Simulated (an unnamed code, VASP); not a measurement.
# Two plane-wave programs on Mg3Si2N

```
Mg Si N
1.0
     4.93564    0.00000    0.00000
    -2.46782    4.27439    0.00000
     0.00000    0.00000    5.18706
Mg Si N
3 2 1
Cartesian
  2.4678 0.0000 2.5935
  -1.2339 2.1372 2.5935
  1.2339 2.1372 2.5935
  0.0000 0.0000 4.3286
  0.0000 0.0000 0.8584
  0.0000 0.0000 2.5935
```

Alike in both runs: task relaxation of cell and atoms; functional PBE; k mesh 6 × 6 × 4; occupations gaussian, width 0.1 eV; no spin polarisation.

|  | VASP | unnamed code |
| --- | --- | --- |
| version | VASP 6.6.1 | unnamed code |
| potentials or method | VASP PAW PBE potentials, release 64 (Mg, Si, N), cutoff 600 eV | scalar-relativistic, plane waves, PAW |
| valence electrons in the cell | 19 | 43 |

|  | VASP | unnamed code | unnamed code less VASP |
| --- | --- | --- | --- |
| gap on the k mesh at the Fermi level, each at its own relaxed structure (eV) | none | none | - |
| relaxed volume (Å³/atom) | 29.28 | 29.95 | +0.673 |
| relaxed length of the cell vector where the two differ most in proportion (Å) | 6.440 | 6.571 | +0.1303 |

A gap of «none» marks a metal or a gap that the smearing closes. VASP's potentials hold 19 valence electrons a cell and the unnamed code's 43, so a difference there can come from the potentials and not from the codes.

Noted on VASP's run: the volume moved by over 15 %.

How long it took:

- unnamed code: 130 s of wall time on 1 thread of an Intel Xeon at 2.5 GHz (Skylake/Cascade Lake), started by `dft run input.yaml --threads 1 --pin off --max-ram 2560MiB --backend cpu --events-out ev --progress --plain --runs-dir out`.

Each run was timed once on a host shared with other jobs, which can slow it. The unnamed code's time covers its whole relaxation, of 14 steps. The unnamed code was a development build.
